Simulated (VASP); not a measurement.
Here is a VASP 6.6.1 calculation.

Contents of INCAR:

```
SYSTEM = SiGe5
PREC = Accurate ; ENCUT = 600
EDIFF = 1E-6 ; ISMEAR = 0
SIGMA = 0.1 ; LREAL = .False.
LASPH = .True. ; NELM = 80
ALGO = Normal ; ISIF = 3
LWAVE = .False. ; LCHARG = .False.
GGA = PE ; IBRION = 2
NSW = 100 ; EDIFFG = -0.01
```

Contents of KPOINTS:

```
Automatic mesh
0
Gamma
  8 8 8
  0 0 0
```

Contents of POSCAR:

```
SiGe5
1.0
    0.0000000000      3.9054740205      3.9054740205
    3.9054740205      0.0000000000      3.9054740205
    3.9054740205      3.9054740205      0.0000000000
Si Ge
1 5
Direct
    0.0000000000      0.0000000000      0.0000000000
    0.2500000000      0.2500000000      0.2500000000
    0.6250656075      0.6250656075      0.6250656075
    0.1248031774      0.6250656075      0.6250656075
    0.6250656075      0.1248031774      0.6250656075
    0.6250656075      0.6250656075      0.1248031774
```

Potentials or basis: VASP PAW PBE potentials, release 64 (Si, Ge_d).

Run with:

```console
$ cat potpaw_PBE.64/Si/POTCAR potpaw_PBE.64/Ge_d/POTCAR > POTCAR
$ mpirun -np 1 vasp_std > vasp.out
```

Question: Predict the relaxed volume.

Answer: 19.80 Å³/atom.

Question: Estimate the space group after relaxing (to 0.1 Å).

Answer: F-43m (No. 216).

Forces on the atoms (eV/Å):
```
Si   0.000  0.000  0.000
Ge   0.000  0.000  0.000
Ge   0.004  0.004  0.004
Ge   0.004 -0.004 -0.004
Ge  -0.004  0.004 -0.004
Ge  -0.004 -0.004  0.004
```

The PBE cell relaxation behind this (6 atoms in its input) took 5.7 min of wall time on one MPI rank of Intel Xeon 8481C. The host was shared with other jobs, which can slow a run.
